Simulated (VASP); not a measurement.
A run of VASP 6.6.1 is set up as follows.

INCAR

```
ALGO = Normal
EDIFF = 1E-6
ENCUT = 520
ISIF = 2
ISMEAR = 0
LASPH = True
LCHARG = False
LREAL = False
LWAVE = False
NBANDS = 24
NELM = 100
PREC = Accurate
SIGMA = 0.05
```

KPOINTS

```
k-points
0
Gamma
  10 10 6
```

POSCAR

```
AcAs
1.0
    4.4755348224      0.0000000000      0.0000000000
   -2.2377674112      3.8759268517      0.0000000000
    0.0000000000      0.0000000000      7.8709016050
Ac As
2 2
Direct
    0.0000000000      0.0000000000      0.0000000000
    0.0000000000      0.0000000000      0.5000000000
    0.3333333333      0.6666666667      0.2500000000
    0.6666666667      0.3333333333      0.7500000000
```

Potentials or basis: VASP PAW LDA potentials, release 64 (Ac, As).

Run with:

```bash
$ cat potpaw_LDA.64/Ac/POTCAR potpaw_LDA.64/As/POTCAR > POTCAR
$ mpirun -np 1 vasp_std > vasp.out
```

(1) Estimate the band gap on the k mesh.

(2) Predict the pressure.

Results:

(1) zero (filled and empty bands touch).

(2) -3.4 GPa.

Caveat: the cell stands under tension; spin-orbit coupling is left out, which moves the levels of the heavy elements.

The LDA single point behind this (4 atoms in its input) took 86 s of wall time on one MPI rank of Intel Xeon 6975P-C (Granite Rapids). The host was shared with other jobs.
